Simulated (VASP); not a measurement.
# Tl (Fm-3m) in VASP: notebook, part 2 of 3

VASP 6.6.1. Earlier steps stand in the parts before.

### Step 3. Single point, r2SCAN

This run uses another cell than the first one, of 30.57 Å³/atom.

Contents of POSCAR:

```
Tl
1.0
    0.0000000000      2.4818359778      2.4818359778
    2.4818359778      0.0000000000      2.4818359778
    2.4818359778      2.4818359778      0.0000000000
Tl
1
Direct
    0.0000000000      0.0000000000      0.0000000000
```

Contents of INCAR.step1:

```
PREC     = Accurate       # precision mode
ENCUT    = 520            # plane-wave cutoff, eV
ISMEAR   = -1             # smearing method
SIGMA    = 0.1            # smearing width, eV
LREAL    = F              # projectors in reciprocal space
LASPH    = T              # aspherical terms in the spheres
NELM     = 60             # most SCF steps
NBANDS   = 12             # bands
GGA      = PE             # functional
ALGO     = Normal         # electronic algorithm
EDIFF    = 1E-4           # SCF threshold, eV
LWAVE    = T              # write WAVECAR
LCHARG   = F              # write CHGCAR
```

Contents of INCAR.step2:

```
PREC     = Accurate       # precision mode
ENCUT    = 520            # plane-wave cutoff, eV
EDIFF    = 1E-6           # SCF threshold, eV
ISMEAR   = -1             # smearing method
SIGMA    = 0.1            # smearing width, eV
LREAL    = F              # projectors in reciprocal space
LASPH    = T              # aspherical terms in the spheres
NELM     = 60             # most SCF steps
ALGO     = Normal         # electronic algorithm
ISIF     = 2              # what is computed and relaxed
LWAVE    = F              # write WAVECAR
LCHARG   = F              # write CHGCAR
METAGGA  = R2SCAN         # meta-GGA
LMIXTAU  = T            
NBANDS   = 12             # bands
ISTART   = 1
```

Contents of KPOINTS:

```
regular mesh
0
Gamma
  12 12 12
```

Potentials or basis: VASP PAW PBE potentials, release 64 (Tl_d).

Launch:

```console
cat potpaw_PBE.64/Tl_d/POTCAR > POTCAR
cp INCAR.step1 INCAR
mpirun -np 1 vasp_std > vasp.out
cp INCAR.step2 INCAR
mpirun -np 1 vasp_std > vasp.out
```

OUTCAR:

```text
PREC = Accurate
   ENCUT = 520
   EDIFF = 1E-6
   ISMEAR = -1
   LREAL = F
   LASPH = T
   NELM = 60
   ISIF = 2
   METAGGA = R2SCAN
   ISTART = 1

 ion  position               nearest neighbor table
   1  0.000  0.000  0.000-

  LATTYP: Found a face centered cubic cell.
 ALAT       =     4.9636719556

  Lattice vectors:

 A1 = (   0.0000000000,   2.4818359778,   2.4818359778)
 A2 = (   2.4818359778,   0.0000000000,   2.4818359778)
 A3 = (   2.4818359778,   2.4818359778,   0.0000000000)

Analysis of symmetry for initial positions (statically):
=====================================================================
 Subroutine PRICEL returns:
 Original cell was already a primitive cell.

 Routine SETGRP: Setting up the symmetry group for a
 face centered cubic supercell.

 Subroutine GETGRP returns: Found 48 space group operations
 (whereof 48 operations were pure point group operations)
 out of a pool of 48 trial point group operations.

The static configuration has the point symmetry O_h .

Analysis of symmetry for dynamics (positions and initial velocities):
=====================================================================
 Subroutine PRICEL returns:
 Original cell was already a primitive cell.

 Routine SETGRP: Setting up the symmetry group for a
 face centered cubic supercell.

 Subroutine GETGRP returns: Found 48 space group operations
 (whereof 48 operations were pure point group operations)
 out of a pool of 48 trial point group operations.

The dynamic configuration has the point symmetry O_h .

 Subroutine INISYM returns: Found 48 space group operations
 (whereof 48 operations are pure point group operations),
 and found     1 'primitive' translations

----------------------------------------------------------------------------------------

                                     Primitive cell

  volume of cell :      30.5738

[... 111 lines left out ...]
   METAGGA = R2SCAN    functional components
   LHFCALC =     F    Hartree Fock is set to
   AEXX    =    0.0000 exact exchange contribution
   IVDW    =     0    specifies the selected vdW correction
   LEPSILON=     F    determine dielectric tensor
   LRPA    =     F    only Hartree local field effects (RPA)
 non-spin polarized calculation
  energy-cutoff  :      520.00
  volume of cell :       30.57
 maximum number of plane-waves:       869
 NGX is ok and might be reduce to    28

 number of electron      13.0000000 magnetization

 Free energy of the ion-electron system (eV)
  ---------------------------------------------------
  ext. energy  EPLUGINS =         0.00000000
  ---------------------------------------------------
  free energy    TOTEN  =       -53.16605135 eV

  energy without entropy =      -53.14560553  energy(sigma->0) =      -53.15582844

 E-fermi :   5.8217     XC(G=0): -10.4550

 val. band max:        5.7744062001   @ k =   0.5000   0.4167   0.0833
 cond. band min:       5.8597615217   @ k =  -0.4167   0.4167   0.1667
 fundamental gap:      0.0853553216
 Fermi energy:         5.8217293019

 k-point     1 :       0.0000    0.0000    0.0000
  band No.  band energies     occupation
      1      -6.2322      2.00000
      2      -6.2322      2.00000
      3      -6.2322      2.00000
      4      -5.9926      2.00000
      5      -5.9926      2.00000
      6      -4.1405      2.00000
      7      15.8806      0.00000
      8      15.8806      0.00000
      9      15.8806      0.00000
     10      17.3607      0.00000
     11      20.2104      0.00000
     12      20.9583      0.00000
[... 331 lines left out ...]
 k-point    24 :      -0.4167    0.1667    0.0000
  band No.  band energies     occupation
      1      -6.3187      2.00000
      2      -6.2153      2.00000
      3      -6.1217      2.00000
      4      -5.8811      2.00000
      5      -5.8036      2.00000
      6       0.4949      2.00000
      7       3.9552      2.00000
      8      10.3388      0.00000
      9      12.9547      0.00000
     10      15.7448      0.00000
     11      20.3649      0.00000
     12      21.0092      0.00000

 [... further k-points ...]

------------------------ aborting loop because EDIFF is reached ----------------------------------------

  FORCE on cell =-STRESS in cart. coord.  units (eV):
  Direction    XX          YY          ZZ          XY          YZ          ZX
  --------------------------------------------------------------------------------------
  -------------------------------------------------------------------------------------
  Total       -0.1320228     -0.1320228     -0.1320228     -0.0000000      0.0000000     -0.0000000
  in kB       -6.9184760     -6.9184760     -6.9184760     -0.0000000      0.0000000     -0.0000000
  external PRESSURE =      -6.9184760 kB  Pullay stress =       0.0000000 kB

 VOLUME and BASIS-vectors are now :
 -----------------------------------------------------------------------------
  energy-cutoff  :      520.00
  volume of cell :       30.57
      direct lattice vectors                 reciprocal lattice vectors
     0.000000000  2.481835978  2.481835978    -0.201463757  0.201463757  0.201463757
     2.481835978  0.000000000  2.481835978     0.201463757 -0.201463757  0.201463757
     2.481835978  2.481835978  0.000000000     0.201463757  0.201463757 -0.201463757

 POSITION                                       TOTAL-FORCE (eV/Angst)
 -----------------------------------------------------------------------------------
      0.00000      0.00000      0.00000         0.000000      0.000000      0.000000
 -----------------------------------------------------------------------------------
    total drift:                               -0.000000     -0.000000     -0.000000

  FREE ENERGIE OF THE ION-ELECTRON SYSTEM (eV)
  ---------------------------------------------------
  free  energy   TOTEN  =       -53.1660513495 eV

  energy  without entropy=      -53.1456055296  energy(sigma->0) =      -53.15582844
```

OUTCAR.step1:

```text
PREC = Accurate
   ENCUT = 520
   ISMEAR = -1
   LREAL = F
   LASPH = T
   NELM = 60
[... 574 lines left out ...]

 POSITION                                       TOTAL-FORCE (eV/Angst)
 -----------------------------------------------------------------------------------
      0.00000      0.00000      0.00000         0.000000      0.000000     -0.000000
 -----------------------------------------------------------------------------------
    total drift:                               -0.000000     -0.000000     -0.000000

  FREE ENERGIE OF THE ION-ELECTRON SYSTEM (eV)
  ---------------------------------------------------
  free  energy   TOTEN  =        -2.2149134766 eV

  energy  without entropy=       -2.1938456943  energy(sigma->0) =       -2.20437959
```

Wall time 1.7 min (1 thread of AMD EPYC 9755, shared host); peak memory 0.15 GiB.

Results:

| Quantity | Value |
| --- | --- |
| Free energy | -53.1661 eV |
| Pressure | -0.7 GPa |
| Band gap on the k mesh | zero (an odd number of electrons rules out a gap without spin polarisation) |

Levels at points of the mesh, in eV from the Fermi level:
| k point | band 2 | band 3 | band 4 | band 5 | band 6 | band 7 | band 8 | band 9 | band 10 | band 11 |
| --- | --- | --- | --- | --- | --- | --- | --- | --- | --- | --- |
| (0.00, 0.00, 0.00) | -12.05 | -12.05 | -11.81 | -11.81 | -9.96 | 10.06 | 10.06 | 10.06 | 11.54 | 14.39 |
| (0.50, 0.00, 0.00) | -12.04 | -12.04 | -11.60 | -11.60 | -5.57 | -2.65 | 8.05 | 8.05 | 10.95 | 12.45 |
| (0.50, 0.50, 0.00) | -12.25 | -11.61 | -11.54 | -11.54 | -3.95 | -1.63 | 4.09 | 4.09 | 7.70 | 9.06 |

Caveat: the PAW data sets were made with another functional, which shifts forces and pressure a little; spin-orbit coupling is left out, which moves the levels of the heavy elements.

(Continued in part 3 of 3.)

The gap in the log of VASP goes by the Fermi energy; the results here count the filled bands.